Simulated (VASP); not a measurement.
Set up this calculation in VASP 6.6.1, as the native input.

- Task: relaxation of cell and atoms
- Functional: LDA
- Potentials or basis: VASP PAW LDA potentials, release 64 (Li_sv, Pb_d)
- Cutoff: 600 eV
- k mesh: 9 × 9 × 9
- Occupations: fermi-dirac, width 0.1 eV
- Spin: no spin polarisation
- Target pressure: 40 GPa
- Dipole correction: no
- Further INCAR settings: ALGO = Normal; EDIFF = 1e-06; IBRION = 2; EDIFFG = -0.01; NSW = 80; ISIF = 3

The structure of LiPb lies in POSCAR:

```
LiPb
1.0
    2.4935000000      1.4396229000      2.0626666700
   -2.4935000000      1.4396229000      2.0626666700
    0.0000000000     -2.8792457900      2.0626666700
Li Pb
1 1
Direct
    0.5000000000      0.5000000000      0.5000000000
    0.0000000000      0.0000000000      0.0000000000
```

One way to write it, as run:

INCAR

```
SYSTEM = LiPb
PREC = Accurate
ENCUT = 600
EDIFF = 1E-6
ISMEAR = -1
SIGMA = 0.1
LREAL = .False.
LASPH = .True.
NELM = 80
ALGO = Normal
ISIF = 3
LWAVE = .False.
LCHARG = .False.
GGA = CA
IBRION = 2
NSW = 80
EDIFFG = -0.01
PSTRESS = 400.0
```

KPOINTS

```
Automatic mesh
0
Gamma
  9 9 9
  0 0 0
```

Potentials or basis: VASP PAW LDA potentials, release 64 (Li_sv, Pb_d).

Run with:

```console
$ cat potpaw_LDA.64/Li_sv/POTCAR potpaw_LDA.64/Pb_d/POTCAR > POTCAR
$ mpirun -np 1 vasp_std > vasp.out
```

It gave:

```
Relaxed volume                                             : 13.89 Å³/atom
Relaxed cell                                               : a = 3.028 Å, b = 3.028 Å, c = 3.028 Å, α = 89.86°, β = 89.86°, γ = 89.86°
Space group after relaxing (to 0.1 Å)                      : Pm-3m (No. 221)
Energy change on relaxing (the run minimises the enthalpy) : +573.5 meV/atom
Ionic steps                                                : 16
Pressure after relaxing                                    : 40.0 GPa
Band gap on the k mesh                                     : zero (an odd number of electrons rules out a gap without spin polarisation)
```

Caveat: the cutoff is under 1.25 times the usual one of these potentials, so pressure, stress and relaxed cells hold a basis-set (Pulay) error; the cell is relaxed towards a set pressure, so the run minimises the enthalpy, not the energy; the volume moved by over 15 % at a fixed basis, so the end points are rough; spin-orbit coupling is left out, which moves the levels of the heavy elements.

Run time: 4.1 min on 1 thread of Intel(R) Xeon(R) Platinum 8259CL CPU @ 2.50GHz (Skylake/Cascade Lake), with other jobs on the host, peak memory 0.2 GiB.
